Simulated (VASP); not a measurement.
Wanted: the native input for a VASP 6.6.1 run.

| Quantity | Value |
| --- | --- |
| Task | single point |
| Functional | PBE |
| Potentials or basis | VASP PAW PBE potentials, release 64 (Cd, Se) |
| Cutoff | 400 eV |
| k mesh | 6 × 6 × 1 |
| Occupations | gaussian, width 0.03 eV |
| Spin | no spin polarisation |
| Dipole correction | no |
| Further INCAR settings | ALGO = Normal; EDIFF = 1e-06; NBANDS = 96 |

The structure of CdSe lies in POSCAR:

```
CdSe
1.0
    4.3815181346      0.0000000000      0.0000000000
   -2.1907590673      3.7945060241      0.0000000000
    0.0000000000      0.0000000000     32.1974521669
Cd Se
9 9
Direct
    0.0000000000      0.0000000000      0.0000000000
    0.3333330000      0.6666670000      0.1111111181
    0.6666670000      0.3333330000      0.2222222047
    0.0000000000      0.0000000000      0.3333333228
    0.3333330000      0.6666670000      0.4444444409
    0.6666670000      0.3333330000      0.5555555275
    0.0000000000      0.0000000000      0.6666666456
    0.3333330000      0.6666670000      0.7777777322
    0.6666670000      0.3333330000      0.8888888503
    0.0000000000      0.0000000000      0.0833333149
    0.3333330000      0.6666670000      0.1944444331
    0.6666670000      0.3333330000      0.3055555512
    0.0000000000      0.0000000000      0.4166666377
    0.3333330000      0.6666670000      0.5277777559
    0.6666670000      0.3333330000      0.6388888740
    0.0000000000      0.0000000000      0.7499999606
    0.3333330000      0.6666670000      0.8611110787
    0.6666670000      0.3333330000      0.9722221968
```

These files were run (other wordings do the same):

INCAR

```
  PREC = Accurate
  ENCUT = 400
  EDIFF = 1E-6
  ISMEAR = 0
  SIGMA = 0.03
  LREAL = F
  LASPH = T
  NELM = 120
  ALGO = Normal
  ISIF = 2
  LWAVE = F
  LCHARG = F
  GGA = PE
  NBANDS = 96
  GGA_COMPAT = F
```

KPOINTS

```
regular mesh
0
Gamma
  6 6 1
```

Potentials or basis: VASP PAW PBE potentials, release 64 (Cd, Se).

Command:

```sh
$ cat potpaw_PBE.64/Cd/POTCAR potpaw_PBE.64/Se/POTCAR > POTCAR
$ mpirun -np 1 vasp_std > vasp.out
```

Results of the run:

```yaml
Pressure: -0.1 GPa
Band_gap_on_the_k_mesh: 0.49 eV
```

Caveat: semilocal functionals underestimate gaps, and a narrow one can read as zero.

Run time: 12 min on 1 thread of AMD EPYC 9755 128-Core Processor, on a shared host, peak memory 0.47 GiB.
